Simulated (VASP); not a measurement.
# PbO2 (R-3m) in VASP: single point with PBE+D3(BJ)

Aim: the single point of PbO2 with PBE+D3(BJ).

Everything below comes from runs of VASP 6.6.1. Logs are shortened: lines on timing, memory, paths and dates and some standing lists are left out, and cuts for length are marked.

### Step 1. The cell of the first run

The structure is trigonal, space group R-3m (No. 166). Conventional cell: a = 3.454 Å, b = 3.454 Å, c = 15.246 Å, α = 90.00°, β = 90.00°, γ = 120.00°. Within 3.2 Å of Pb (site symmetry -3m) lie 6 O at 2.45 Å. O (site symmetry 3m) has 3 Pb at 2.45 Å and 3 O at 3.00 Å within 3.2 Å.

### Step 2. Single point, PBE+D3(BJ)

INCAR

```
ALGO = Normal ; EDIFF = 1E-6
ENCUT = 520 ; GGA = PE
ISIF = 2 ; ISMEAR = 0
IVDW = 12 ; LASPH = True
LCHARG = True ; LELF = True
LREAL = False ; LVHAR = True
LWAVE = False ; NBANDS = 20
NELM = 80 ; PREC = Accurate
SIGMA = 0.1
```

KPOINTS

```
k-points
0
Gamma
  6 6 6
```

POSCAR

```
PbO2
1.0
    1.7272500000      0.9972282500      5.0818671600
   -1.7272500000      0.9972282500      5.0818671600
    0.0000000000     -1.9944565000      5.0818671600
Pb O
1 2
Direct
    0.5000000000      0.5000000000      0.5000000000
    0.7400015200      0.7400015200      0.7400015200
    0.2599984800      0.2599984800      0.2599984800
```

Potentials or basis: VASP PAW PBE potentials, release 64 (Pb_d, O).

Launch:

```bash
$ cat potpaw_PBE.64/Pb_d/POTCAR potpaw_PBE.64/O/POTCAR > POTCAR
$ mpirun -np 1 vasp_std > vasp.out
```

OUTCAR:

```text
EDIFF = 1E-6
   ENCUT = 520
   GGA = PE
   ISIF = 2
   ISMEAR = 0
   IVDW = 12
   LASPH = True
   LREAL = False
   NELM = 80
   PREC = Accurate
 IVDW          = 12

 ion  position               nearest neighbor table
   1  0.500  0.500  0.500-   3 2.45   2 2.45   3 2.45   3 2.45   2 2.45   2 2.45
   2  0.740  0.740  0.740-   1 2.45   1 2.45   1 2.45
   3  0.260  0.260  0.260-   1 2.45   1 2.45   1 2.45

  LATTYP: Found a trigonal (rhomboedric) cell.
 ALAT       =     5.4592335155
 COS(alpha) =     0.7997940160

  Lattice vectors:

 A1 = (   1.7272500000,   0.9972282500,   5.0818671600)
 A2 = (  -1.7272500000,   0.9972282500,   5.0818671600)
 A3 = (   0.0000000000,  -1.9944565000,   5.0818671600)

Analysis of symmetry for initial positions (statically):
=====================================================================
 Subroutine PRICEL returns:
 Original cell was already a primitive cell.

 Routine SETGRP: Setting up the symmetry group for a
 trigonal (rhombohedral) supercell.

 Subroutine GETGRP returns: Found 12 space group operations
 (whereof 12 operations were pure point group operations)
 out of a pool of 12 trial point group operations.

The static configuration has the point symmetry D_3d.

Analysis of symmetry for dynamics (positions and initial velocities):
=====================================================================
 Subroutine PRICEL returns:
 Original cell was already a primitive cell.

 Routine SETGRP: Setting up the symmetry group for a
 trigonal (rhombohedral) supercell.

 Subroutine GETGRP returns: Found 12 space group operations
 (whereof 12 operations were pure point group operations)
 out of a pool of 12 trial point group operations.

The dynamic configuration has the point symmetry D_3d.

 Subroutine INISYM returns: Found 12 space group operations
 (whereof 12 operations are pure point group operations),
 and found     1 'primitive' translations

----------------------------------------------------------------------------------------

                                     Primitive cell

  volume of cell :      52.5200

  direct lattice vectors                    reciprocal lattice vectors
     1.727250000  0.997228250  5.081867160     0.289477493  0.167129909  0.065592689
    -1.727250000  0.997228250  5.081867160    -0.289477493  0.167129909  0.065592689
     0.000000000 -1.994456500  5.081867160     0.000000000 -0.334259818  0.065592689

  length of vectors
     5.459233516  5.459233516  5.459233514     0.340634740  0.340634740  0.340634741

  position of ions in fractional coordinates (direct lattice)
     0.500000000  0.500000000  0.500000000
     0.740001520  0.740001520  0.740001520
     0.259998480  0.259998480  0.259998480

  ion indices of the primitive-cell ions
   primitive index   ion index
                 1           1
                 2           2
                 3           3

----------------------------------------------------------------------------------------

 KPOINTS: k-points

Automatic generation of k-mesh.
 Grid dimensions read from file:
 generate k-points for:    6    6    6

 Generating k-lattice:

  Cartesian coordinates                     Fractional coordinates (reciprocal lattice)
     0.048246249  0.027854985  0.010932115     0.166666667  0.000000000 -0.000000000
    -0.048246249  0.027854985  0.010932115     0.000000000  0.166666667 -0.000000000
     0.000000000 -0.055709970  0.010932115    -0.000000000 -0.000000000  0.166666667

  Length of vectors
     0.056772457  0.056772457  0.056772457

  Shift w.r.t. Gamma in fractional coordinates (k-lattice)
     0.000000000  0.000000000  0.000000000

 Subroutine IBZKPT returns following result:
 ===========================================

 Found     32 irreducible k-points:

 Following reciprocal coordinates:
            Coordinates               Weight
  0.000000  0.000000  0.000000      1.000000
  0.166667 -0.000000 -0.000000      6.000000
  0.333333 -0.000000 -0.000000      6.000000
  0.500000 -0.000000  0.000000      3.000000
  0.166667  0.166667 -0.000000      6.000000
  0.333333  0.166667  0.000000     12.000000
[... 16 lines left out ...]
  0.500000  0.500000  0.166667      6.000000
 -0.333333  0.500000  0.166667     12.000000
 [... further k-points ...]
   k-points           NKPTS =     32   k-points in BZ     NKDIM =     32   number of bands    NBANDS=     20
   number of dos      NEDOS =    301   number of ions     NIONS =      3
   total plane-waves  NPLWV =  74088
   dimension x,y,z NGX =    42 NGY =   42 NGZ =   42
   dimension x,y,z NGXF=    84 NGYF=   84 NGZF=   84
   ions per type =               1   2
   NGX,Y,Z   is equivalent  to a cutoff of  12.79, 12.79, 12.79 a.u.
   NGXF,Y,Z  is equivalent  to a cutoff of  25.58, 25.58, 25.58 a.u.
 SYSTEM =  unknown system
   PREC   = accura    normal or accurate (medium, high low for compatibility)
   ISTART =      0    job   : 0-new  1-cont  2-samecut
   ICHARG =      2    charge: 1-file 2-atom 10-const
   ISPIN  =      1    spin polarized calculation?
   LNONCOLLINEAR =      F non collinear calculations
   LSORBIT =      F    spin-orbit coupling
   LASPH  =      T    aspherical Exc in radial PAW
   ENCUT  =  520.0 eV  38.22 Ry    6.18 a.u.  10.15 10.15 10.15*2*pi/ulx,y,z
   NELM   =     80;   NELMIN=  2; NELMDL= -5     # of ELM steps
   EDIFF  = 0.1E-05   stopping-criterion for ELM
   LREAL  =      F    real-space projection
   EDIFFG = 0.1E-04   stopping-criterion for IOM
   NSW    =      0    number of steps for IOM
   IBRION =     -1    ionic relax: 0-MD 1-quasi-New 2-CG
   NFREE  =      0    steps in history (QN), initial steepest desc. (CG)
   ISIF   =      2    stress and relaxation
   ISYM   =      2    0-nonsym 1-usesym 2-fastsym
   POTIM  = 0.5000    time-step for ionic-motion
   TEBEG  =    0.0;   TEEND  =   0.0 temperature during run
   PSTRESS=    0.0 pullay stress
   NELECT =      26.0000    total number of electrons
   NUPDOWN=      -1.0000    fix difference up-down
   EMIN   =  10.00;   EMAX   =-10.00  energy-range for DOS
   EFERMI =   0.00;   METHOD = LEGACY
   ISMEAR =     0;   SIGMA  =   0.10  broadening in eV -4-tet -1-fermi 0-gaus
   EFERMI_NEDOS =   21; number of points for ismear=-14 and -15
   IALGO  =     38    algorithm
   IMIX   =      4    mixing-type and parameters
     AMIX     =   0.40;   BMIX     =  1.00
     AMIX_MAG =   1.60;   BMIX_MAG =  1.00
  volume/ion in A,a.u.               =      17.51       118.14
  Fermi-wavevector in a.u.,A,eV,Ry     =   1.295064  2.447316 22.819559  1.677190
  Thomas-Fermi vector in A             =   2.426607
   LORBIT       =      0    0 simple, 1 ext, 2 COOP (PROOUT), +10 PAW based schemes
   GGA     = PE    functional components
   LHFCALC =     F    Hartree Fock is set to
   AEXX    =    0.0000 exact exchange contribution
   IVDW    =    12    specifies the selected vdW correction
   LEPSILON=     F    determine dielectric tensor
   LRPA    =     F    only Hartree local field effects (RPA)
 non-spin polarized calculation
 Gauss-broadening in eV      SIGMA  =   0.10
  energy-cutoff  :      520.00
  volume of cell :       52.52
 maximum number of plane-waves:      1437
 NGX is ok and might be reduce to    42
   NGX = 21   NGY = 21   NGZ = 21

 number of electron      26.0000003 magnetization

 Free energy of the ion-electron system (eV)
  ---------------------------------------------------
  ext. energy  EPLUGINS =         0.00000000
  ---------------------------------------------------
  free energy    TOTEN  =       -14.51478415 eV

  energy without entropy =      -14.51366083  energy(sigma->0) =      -14.51422249

 E-fermi :   2.0570     XC(G=0):  -9.6333

 val. band max:        2.0429219012   @ k =   0.0000   0.0000   0.0000
 cond. band min:       2.6127360908   @ k =   0.1667   0.1667   0.1667
 fundamental gap:      0.5698141895
 Fermi energy:         2.0569618455

 k-point     1 :       0.0000    0.0000    0.0000
  band No.  band energies     occupation
      1     -14.6396      2.00000
      2     -13.6502      2.00000
      3     -13.5661      2.00000
      4     -13.5661      2.00000
      5     -13.4736      2.00000
      6     -13.3067      2.00000
[... 12 lines left out ...]
     19      16.9363      0.00000
     20      17.0793      0.00000

 k-point     2 :       0.1667   -0.0000   -0.0000
  band No.  band energies     occupation
      1     -14.5020      2.00000
      2     -14.1501      2.00000
      3     -13.4986      2.00000
      4     -13.4952      2.00000
      5     -13.4236      2.00000
      6     -13.3193      2.00000
[... 12 lines left out ...]
     19      15.0314      0.00000
     20      18.3636      0.00000

 k-point     3 :       0.3333   -0.0000   -0.0000
  band No.  band energies     occupation
      1     -14.7187      2.00000
      2     -13.9594      2.00000
      3     -13.5485      2.00000
      4     -13.3567      2.00000
      5     -13.3373      2.00000
      6     -13.3263      2.00000
[... 12 lines left out ...]
     19      13.9701      0.00000
     20      17.1077      0.00000

 k-point     4 :       0.5000   -0.0000    0.0000
  band No.  band energies     occupation
      1     -14.8696      2.00000
      2     -13.7296      2.00000
      3     -13.5794      2.00000
      4     -13.3591      2.00000
      5     -13.2773      2.00000
      6     -13.2723      2.00000
[... 429 lines left out ...]
 k-point    23 :       0.5000    0.5000    0.1667
  band No.  band energies     occupation
      1     -14.6980      2.00000
      2     -13.9760      2.00000
      3     -13.5409      2.00000
      4     -13.3557      2.00000
      5     -13.3368      2.00000
      6     -13.3174      2.00000
[... 12 lines left out ...]
     19      14.7887      0.00000
     20      17.6328      0.00000

 k-point    24 :      -0.3333    0.5000    0.1667
  band No.  band energies     occupation
      1     -14.7273      2.00000
      2     -14.1542      2.00000
      3     -13.5186      2.00000
      4     -13.3559      2.00000
      5     -13.2767      2.00000
      6     -12.9516      2.00000
[... 12 lines left out ...]
     19      15.6873      0.00000
     20      17.7489      0.00000

 [... further k-points ...]

------------------------ aborting loop because EDIFF is reached ----------------------------------------

 Edisp (eV)   -0.49979

 E8    (eV) :    -0.2087

  FORCE on cell =-STRESS in cart. coord.  units (eV):
  Direction    XX          YY          ZZ          XY          YZ          ZX
  --------------------------------------------------------------------------------------
  -------------------------------------------------------------------------------------
  Total      -3.40164    -3.40164    -8.27363    -0.00000    -0.00000     0.00000
  in kB    -103.77060  -103.77060  -252.39588    -0.00000    -0.00000     0.00000
  external pressure =     -153.31 kB  Pullay stress =        0.00 kB

 VOLUME and BASIS-vectors are now :
 -----------------------------------------------------------------------------
  energy-cutoff  :      520.00
  volume of cell :       52.52
      direct lattice vectors                 reciprocal lattice vectors
     1.727250000  0.997228250  5.081867160     0.289477493  0.167129909  0.065592689
    -1.727250000  0.997228250  5.081867160    -0.289477493  0.167129909  0.065592689
     0.000000000 -1.994456500  5.081867160     0.000000000 -0.334259818  0.065592689

 POSITION                                       TOTAL-FORCE (eV/Angst)
 -----------------------------------------------------------------------------------
      0.00000      0.00000      7.62280         0.000000      0.000000     -0.000000
      0.00000      0.00000     11.28177         0.000000     -0.000000      2.760619
      0.00000      0.00000      3.96383         0.000000     -0.000000     -2.760619
 -----------------------------------------------------------------------------------
    total drift:                               -0.000000      0.000000     -0.000000

  FREE ENERGIE OF THE ION-ELECTRON SYSTEM (eV)
  ---------------------------------------------------
  free  energy   TOTEN  =       -15.0145788537 eV

  energy  without entropy=      -15.0134555312  energy(sigma->0) =      -15.01401719
```

It took 27 s on 1 thread of Intel Xeon 6975P-C (Granite Rapids), shared host; peak memory 0.27 GiB.

Results:

- Free energy: -15.0146 eV
- Pressure: -15.3 GPa
- Largest force: 2.761 eV/Å
- Dispersion energy per atom: -0.167 eV

Forces on the atoms (eV/Å):
```
Pb   0.000  0.000  0.000
O    0.000  0.000  2.761
O    0.000  0.000 -2.761
```

Caveat: spin-orbit coupling is left out, which moves the levels of the heavy elements; pairwise dispersion overbinds metals, which lowers pressure and volume; forces of over 1 eV/Å act on the atoms, so gaps and moduli don't describe the material at rest.
